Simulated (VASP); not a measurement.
# PaSb in VASP: a series of runs

Runs on PaSb. Level: PBE+U. Tasks: single point.

All numbers are computed with VASP 6.6.1; they aren't measurements. Logs are shortened: lines on timing, memory, paths and dates and some standing lists are left out, and cuts for length are marked.

**1. The cell of the first run**

It takes space group P-6m2 (No. 187, hexagonal). Conventional cell: a = 4.453 Å, b = 4.453 Å, c = 4.345 Å, α = 90.00°, β = 90.00°, γ = 120.00°. Pa (site symmetry -6m2) has 6 Sb at 3.37 Å and 8 Pa at 4.35 to 4.45 Å within 4.5 Å. Sb (site symmetry -6m2) has 6 Pa at 3.37 Å and 8 Sb at 4.35 to 4.45 Å within 4.5 Å.

**2. Single point, PBE+U, collinear spin**

INCAR reads:

```
PREC = Accurate ; ENCUT = 520
EDIFF = 1E-6 ; ISMEAR = 0
SIGMA = 0.05 ; LREAL = False
LASPH = True ; NELM = 150
ALGO = Normal ; ISIF = 2
LWAVE = False ; LCHARG = False
ISPIN = 2 ; MAGMOM = 2 0
LORBIT = 11 ; LMAXMIX = 6
LDAU = True ; LDAUTYPE = 2
LDAUL = 3 -1 ; LDAUU = 3 0
LDAUJ = 0 0 ; LDAUPRINT = 1
GGA = PE ; NBANDS = 20
```

KPOINTS reads:

```
regular mesh
0
Gamma
  6 6 4
```

POSCAR reads:

```
PaSb
1.0
    4.4525417965      0.0000000000      0.0000000000
   -2.2262708982      3.8560143072      0.0000000000
    0.0000000000      0.0000000000      4.3454601961
Pa Sb
1 1
Direct
    0.0000000000      0.0000000000      0.0000000000
    0.6666666667      0.3333333333      0.5000000000
```

Potentials or basis: VASP PAW PBE potentials, release 64 (Pa, Sb).

On the command line:

```bash
$ cat potpaw_PBE.64/Pa/POTCAR potpaw_PBE.64/Sb/POTCAR > POTCAR
$ mpirun -np 1 vasp_std > vasp.out
```

OUTCAR:

```text
PREC = Accurate
   ENCUT = 520
   EDIFF = 1E-6
   ISMEAR = 0
   LREAL = False
   LASPH = True
   NELM = 150
   ISIF = 2
   ISPIN = 2
   LORBIT = 11
   GGA = PE

 ion  position               nearest neighbor table
   1  0.000  0.000  0.000-   2 3.37   2 3.37   2 3.37   2 3.37   2 3.37   2 3.37
   2  0.667  0.333  0.500-   1 3.37   1 3.37   1 3.37   1 3.37   1 3.37   1 3.37

  LATTYP: Found a hexagonal cell.
 ALAT       =     4.4525417965
 C/A-ratio  =     0.9759504559

  Lattice vectors:

 A1 = (   4.4525417965,   0.0000000000,   0.0000000000)
 A2 = (  -2.2262708982,   3.8560143072,   0.0000000000)
 A3 = (   0.0000000000,   0.0000000000,   4.3454601961)

Analysis of symmetry for initial positions (statically):
=====================================================================
 Subroutine PRICEL returns:
 Original cell was already a primitive cell.

 Routine SETGRP: Setting up the symmetry group for a
 hexagonal supercell.

 Subroutine GETGRP returns: Found 12 space group operations
 (whereof 12 operations were pure point group operations)
 out of a pool of 24 trial point group operations.

The static configuration has the point symmetry D_3h.

Analysis of symmetry for dynamics (positions and initial velocities):
=====================================================================
 Subroutine PRICEL returns:
 Original cell was already a primitive cell.

 Routine SETGRP: Setting up the symmetry group for a
 hexagonal supercell.

 Subroutine GETGRP returns: Found 12 space group operations
 (whereof 12 operations were pure point group operations)
 out of a pool of 24 trial point group operations.

The dynamic configuration has the point symmetry D_3h.

Analysis of structural, dynamic, and magnetic symmetry:
=====================================================================
 Subroutine PRICEL returns:
 Original cell was already a primitive cell.

 Routine SETGRP: Setting up the symmetry group for a
 hexagonal supercell.
[... 180 lines left out ...]
  o =  0.0178  v = -0.0000 -0.6317 -0.0000  0.0000  0.0000  0.7752  0.0000  0.0000  0.0000  0.0000  0.0000  0.0000  0.0000  0.0000      0.0000  0.0000  0.0000  0.0000  0.0000  0.0000  0.0000  0.0000  0.0000  0.0000  0.0000  0.0000  0.0000  0.0000
  o =  0.0178  v =  0.0000 -0.7752  0.0000  0.0000  0.0000 -0.6317  0.0000  0.0000  0.0000  0.0000  0.0000  0.0000  0.0000  0.0000      0.0000  0.0000  0.0000  0.0000  0.0000  0.0000  0.0000  0.0000  0.0000  0.0000  0.0000  0.0000  0.0000  0.0000
  o =  0.6463  v = -0.0000  0.0000 -0.5678 -0.0000  0.8232 -0.0000 -0.0000  0.0000  0.0000  0.0000  0.0000  0.0000  0.0000  0.0000      0.0000  0.0000  0.0000  0.0000  0.0000  0.0000  0.0000  0.0000  0.0000  0.0000  0.0000  0.0000  0.0000  0.0000
  o =  0.6463  v =  0.0000 -0.0000 -0.8232 -0.0000 -0.5678 -0.0000 -0.0000  0.0000  0.0000  0.0000  0.0000  0.0000  0.0000  0.0000      0.0000  0.0000  0.0000  0.0000  0.0000  0.0000  0.0000  0.0000  0.0000  0.0000  0.0000  0.0000  0.0000  0.0000

 number of electron      18.0000002 magnetization       1.8617100

 Free energy of the ion-electron system (eV)
  ---------------------------------------------------
  ext. energy  EPLUGINS =         0.00000000
  ---------------------------------------------------
  free energy    TOTEN  =       -12.24221243 eV

  energy without entropy =      -12.23718250  energy(sigma->0) =      -12.23969747

 E-fermi :   6.5211     XC(G=0):  -9.3846

 val. band max:        6.5079052518   @ k =   0.0000   0.0000   0.5000
 cond. band min:       6.5265390337   @ k =   0.1667  -0.0000   0.2500
 fundamental gap:      0.0186337820
 Fermi energy:         6.5210518197

 spin component 1

 k-point     1 :       0.0000    0.0000    0.0000
  band No.  band energies     occupation
      1     -36.2915      1.00000
      2     -12.7302      1.00000
      3     -12.7302      1.00000
      4     -12.2683      1.00000
      5      -2.9025      1.00000
      6       5.1949      1.00000
[... 459 lines left out ...]
      6       3.5127      1.00000
[... 12 lines left out ...]
     19      10.3648      0.00000
     20      11.1362      0.00000
 Fermi energy:         6.5210518197

 spin component 2

 k-point     1 :       0.0000    0.0000    0.0000
  band No.  band energies     occupation
      1     -35.4551      1.00000
      2     -12.2058      1.00000
      3     -12.2058      1.00000
      4     -11.3485      1.00000
      5      -2.8867      1.00000
      6       5.5105      1.00000
[... 472 lines left out ...]
     19      11.2066      0.00000
     20      11.6748      0.00000

------------------------ aborting loop because EDIFF is reached ----------------------------------------

  FORCE on cell =-STRESS in cart. coord.  units (eV):
  Direction    XX          YY          ZZ          XY          YZ          ZX
  --------------------------------------------------------------------------------------
  -------------------------------------------------------------------------------------
  Total       -3.4204166     -3.4204166     -3.9371367     -0.0000000     -0.0000000      0.0000000
  in kB      -73.4526001    -73.4526001    -84.5490358     -0.0000000     -0.0000000      0.0000000
  external PRESSURE =     -77.1514120 kB  Pullay stress =       0.0000000 kB

 VOLUME and BASIS-vectors are now :
 -----------------------------------------------------------------------------
  energy-cutoff  :      520.00
  volume of cell :       74.61
      direct lattice vectors                 reciprocal lattice vectors
     4.452541797  0.000000000  0.000000000     0.224590817  0.129667569  0.000000000
    -2.226270898  3.856014307  0.000000000     0.000000000  0.259335137  0.000000000
     0.000000000  0.000000000  4.345460196     0.000000000  0.000000000  0.230125224

 POSITION                                       TOTAL-FORCE (eV/Angst)
 -----------------------------------------------------------------------------------
      0.00000      0.00000      0.00000        -0.000000     -0.000000      0.000000
      2.22627      1.28534      2.17273         0.000000      0.000000      0.000000
 -----------------------------------------------------------------------------------
    total drift:                               -0.000000      0.000000     -0.000000

  FREE ENERGIE OF THE ION-ELECTRON SYSTEM (eV)
  ---------------------------------------------------
  free  energy   TOTEN  =       -12.2422124335 eV

  energy  without entropy=      -12.2371825009  energy(sigma->0) =      -12.23969747

 total charge

# of ion       s       p       d       f       tot
--------------------------------------------------
    1        2.121   5.806   0.898   1.420  10.245
    2        1.117   1.335   0.016   0.000   2.468
--------------------------------------------------
tot          3.239   7.141   0.914   1.420  12.713

 magnetization (x)

# of ion       s       p       d       f       tot
--------------------------------------------------
    1        0.028   0.032   0.213   1.293   1.566
    2       -0.006  -0.071   0.006   0.000  -0.071
--------------------------------------------------
tot          0.023  -0.039   0.219   1.293   1.495
```

OSZICAR:

```text
N       E                     dE             d eps       ncg     rms          rms(c)
DAV:   1     0.153774858050E+03    0.15377E+03   -0.67030E+03  1680   0.814E+02
DAV:   2     0.791323105307E+01   -0.14586E+03   -0.13720E+03  1880   0.192E+02
[... 11 lines left out ...]
DAV:  14    -0.122420047969E+02   -0.34687E-03   -0.96593E-03  2796   0.531E-01    0.103E-01
DAV:  15    -0.122422330635E+02   -0.22827E-03   -0.22830E-03  2768   0.299E-01    0.133E-01
DAV:  16    -0.122421825617E+02    0.50502E-04   -0.31652E-04  2496   0.912E-02    0.447E-02
DAV:  17    -0.122422129157E+02   -0.30354E-04   -0.15159E-04  2636   0.756E-02    0.202E-02
DAV:  18    -0.122422125821E+02    0.33361E-06   -0.18297E-05  2948   0.231E-02    0.811E-03
DAV:  19    -0.122422124335E+02    0.14858E-06   -0.58740E-07  1512   0.601E-03
   1 F= -.12242212E+02 E0= -.12239697E+02  d E =-.502993E-02  mag=     1.8619
```

stdout:

```text
POSCAR found type information on POSCAR PaSb
 POSCAR found :  2 types and       2 ions
 scaLAPACK will be used
 LDA part: xc-table for (Slater+PW92), standard interpolation
 POSCAR, INCAR and KPOINTS ok, starting setup
 FFT: planning ... GRIDC
 FFT: planning ... GRID_SOFT
 FFT: planning ... GRID
 WAVECAR not read
 entering main loop
```

It took 2.4 min on 1 thread of AMD EPYC 7R43 (Zen 3), shared host; peak memory 0.22 GiB.

What came out:

```yaml
Free_energy: -12.2422 eV
Pressure: -7.7 GPa
Net_moment: 1.86 μB per cell
Site_moments: Pa +1.57; Sb -0.07 μB
Valence_electrons_inside_the_program's_atomic_spheres: Pa 10.24; Sb 2.47
```

Eigenvalues of the final occupation matrices:
```tsv
site	spin	trace	eigenvalues
site 1 f	1	1.36	0.01 0.01 0.02 0.02 0.02 0.65 0.65
site 1 f	2	0.06	0.00 0.01 0.01 0.01 0.01 0.02 0.02
```

Caveat: the k points lie up to 0.36 Å⁻¹ apart; spin-orbit coupling is left out, which moves the levels of the heavy elements; the U is typed as a test and isn't derived for this compound.

**3. Single point, PBE+U, collinear spin (31.98 Å³/atom)**

This run uses another cell than the first one, of 31.98 Å³/atom.

INCAR reads:

```
SYSTEM = PaSb
ALGO = Normal
EDIFF = 1E-6
ENCUT = 520
GGA = PE
ISIF = 2
ISMEAR = 0
ISPIN = 2
LASPH = .True.
LCHARG = .False.
LDAU = .True.
LDAUJ = 0 0
LDAUL = 3 -1
LDAUPRINT = 1
LDAUTYPE = 2
LDAUU = 3 0
LMAXMIX = 6
LORBIT = 11
LREAL = .False.
LWAVE = .False.
MAGMOM = 1.35 -0.04
NBANDS = 20
NELM = 150
PREC = Accurate
SIGMA = 0.05
```

KPOINTS reads:

```
k-points
0
Gamma
  6 6 4
  0 0 0
```

POSCAR reads:

```
PaSb
1.0
    4.2410477136     -0.0039802301     -0.0000096102
   -2.1239704827      3.6114790235      0.0000056991
   -0.0000092695      0.0000006468      4.1786380320
Pa Sb
1 1
Direct
    0.0013431328      0.0032337310     -0.0000040956
    0.6653235339      0.3300996023      0.5000040956
```

Potentials or basis: VASP PAW PBE potentials, release 64 (Pa, Sb).

On the command line:

```bash
$ cat potpaw_PBE.64/Pa/POTCAR potpaw_PBE.64/Sb/POTCAR > POTCAR
$ mpirun -np 1 vasp_std > vasp.out
```

OUTCAR:

```text
SYSTEM = PaSb
   EDIFF = 1E-6
   ENCUT = 520
   GGA = PE
   ISIF = 2
   ISMEAR = 0
   ISPIN = 2
   LASPH = .True.
   LORBIT = 11
   LREAL = .False.
   NELM = 150
   PREC = Accurate

 ion  position               nearest neighbor table
   1  0.001  0.003  1.000-   2 3.20   2 3.20   2 3.20   2 3.20   2 3.20   2 3.20
   2  0.665  0.330  0.500-   1 3.20   1 3.20   1 3.20   1 3.20   1 3.20   1 3.20

  Warning from LATTYP: Monoclinic adjustment (A1->A3, A2->A1, A3->A2)!
  Warning from LATTYP: Got some problem with cell dimensions!
  Tried to take original basis but could not verify dimensions!
  LATTYP: Found a simple monoclinic cell.
 ALAT       =     4.1828296100
 B/A-ratio  =     0.9989979085
 C/A-ratio  =     1.0016552257
 COS(beta)  =    -0.4868351065

  Lattice vectors:

 A1 = (   2.1170772309,   3.6074987934,  -0.0000039111)
 A2 = (  -0.0000092695,   0.0000006468,   4.1786380320)
 A3 = (   2.1239704827,  -3.6114790235,  -0.0000056991)

Analysis of symmetry for initial positions (statically):
=====================================================================
 Subroutine PRICEL returns:
 Original cell was already a primitive cell.

 Routine SETGRP: Setting up the symmetry group for a
 simple monoclinic supercell.

 Subroutine GETGRP returns: Found  1 space group operations
 (whereof  1 operations were pure point group operations)
 out of a pool of  4 trial point group operations.

The static configuration has the point symmetry C_1 .

Analysis of symmetry for dynamics (positions and initial velocities):
=====================================================================
 Subroutine PRICEL returns:
 Original cell was already a primitive cell.

 Routine SETGRP: Setting up the symmetry group for a
 simple monoclinic supercell.

[... 199 lines left out ...]
  o =  0.2075  v = -0.9789 -0.0000 -0.2013  0.0000  0.0348  0.0000  0.0002  0.0000  0.0000  0.0000  0.0000  0.0000  0.0000  0.0000      0.0000  0.0000  0.0000  0.0000  0.0000  0.0000  0.0000  0.0000  0.0000  0.0000  0.0000  0.0000  0.0000  0.0000

 number of electron      17.9999999 magnetization       0.7644339

 Free energy of the ion-electron system (eV)
  ---------------------------------------------------
  ext. energy  EPLUGINS =         0.00000000
  ---------------------------------------------------
  free energy    TOTEN  =       -12.54661230 eV

  energy without entropy =      -12.54120938  energy(sigma->0) =      -12.54391084

 E-fermi :   8.2530     XC(G=0): -10.1525

 val. band max:        8.2524232649   @ k =  -0.1667   0.1667   0.2500
 cond. band min:       8.2538838881   @ k =  -0.1667   0.0000   0.2500
 fundamental gap:      0.0014606231
 Fermi energy:         8.2530079429

 spin component 1

 k-point     1 :       0.0000    0.0000    0.0000
  band No.  band energies     occupation
      1     -35.4314      1.00000
      2     -11.4330      1.00000
      3     -11.4303      1.00000
      4     -11.4092      1.00000
      5      -1.9338      1.00000
      6       6.5907      1.00000
[... 1097 lines left out ...]
     19      12.4204      0.00000
     20      13.4650      0.00000

 [... further k-points ...]

------------------------ aborting loop because EDIFF is reached ----------------------------------------

  FORCE on cell =-STRESS in cart. coord.  units (eV):
  Direction    XX          YY          ZZ          XY          YZ          ZX
  --------------------------------------------------------------------------------------
  -------------------------------------------------------------------------------------
  Total       -2.6811739     -2.4652220     -2.1132355      0.0130203     -0.0000270      0.0001087
  in kB      -67.1556146    -61.7466468    -52.9304075      0.3261208     -0.0006754      0.0027234
  external PRESSURE =     -60.6108896 kB  Pullay stress =       0.0000000 kB

 VOLUME and BASIS-vectors are now :
 -----------------------------------------------------------------------------
  energy-cutoff  :      520.00
  volume of cell :       63.97
      direct lattice vectors                 reciprocal lattice vectors
     4.241047714 -0.003980230 -0.000009610     0.235921008  0.138749043  0.000000502
    -2.123970483  3.611479023  0.000005699     0.000260010  0.277047782 -0.000000042
    -0.000009269  0.000000647  4.178638032     0.000000542 -0.000000059  0.239312425

 POSITION                                       TOTAL-FORCE (eV/Angst)
 -----------------------------------------------------------------------------------
     -0.00118      0.01167      4.17862         0.002829     -0.029676      0.000222
      2.12054      1.18950      2.08933        -0.002829      0.029676     -0.000222
 -----------------------------------------------------------------------------------
    total drift:                                0.000103     -0.000156     -0.000001

  FREE ENERGIE OF THE ION-ELECTRON SYSTEM (eV)
  ---------------------------------------------------
  free  energy   TOTEN  =       -12.5466123032 eV

  energy  without entropy=      -12.5412093800  energy(sigma->0) =      -12.54391084

 total charge

# of ion       s       p       d       f       tot
--------------------------------------------------
    1        2.152   5.875   1.282   0.961  10.270
    2        1.114   1.375   0.029   0.000   2.518
--------------------------------------------------
tot          3.265   7.250   1.311   0.961  12.788

 magnetization (x)

# of ion       s       p       d       f       tot
--------------------------------------------------
    1        0.015   0.021   0.055   0.546   0.637
    2       -0.002  -0.025   0.002   0.000  -0.026
--------------------------------------------------
tot          0.013  -0.004   0.057   0.546   0.611
```

stdout:

```text
POSCAR found type information on POSCAR PaSb
 POSCAR found :  2 types and       2 ions
 scaLAPACK will be used
 LDA part: xc-table for (Slater+PW92), standard interpolation
 POSCAR, INCAR and KPOINTS ok, starting setup
 FFT: planning ... GRIDC
 FFT: planning ... GRID_SOFT
 FFT: planning ... GRID
 WAVECAR not read
 entering main loop
```

Run time: 10 min. Hardware: 1 thread of AMD EPYC 7R43 (Zen 3), shared host; peak memory 0.29 GiB.

Results:

| Property | Result |
| --- | --- |
| Free energy | -12.5466 eV |
| Pressure | -6.1 GPa |
| Largest force | 0.030 eV/Å |
| Net moment | 0.76 μB per cell |
| Site moments | Pa +0.64; Sb -0.03 μB |
| Valence electrons inside the program's atomic spheres | Pa 10.27; Sb 2.52 |

Forces in eV/Å, atoms in the order of the input:
```
Pa   0.003 -0.030  0.000
Sb  -0.003  0.030  0.000
```

Stress tensor (GPa, compression positive):
```
-6.72  0.03  0.00
 0.03 -6.17  0.00
 0.00  0.00 -5.29
```

Eigenvalues of the final occupation matrices:
| site | spin | trace | eigenvalues |
| --- | --- | --- | --- |
| site 1 f | 1 | 0.76 | 0.02 0.04 0.04 0.05 0.20 0.20 0.21 |
| site 1 f | 2 | 0.21 | 0.02 0.02 0.03 0.03 0.03 0.04 0.04 |

Caveat: the k points lie up to 0.38 Å⁻¹ apart; spin-orbit coupling is left out, which moves the levels of the heavy elements; the U is typed as a test and isn't derived for this compound.

[end of part 1 of 2]
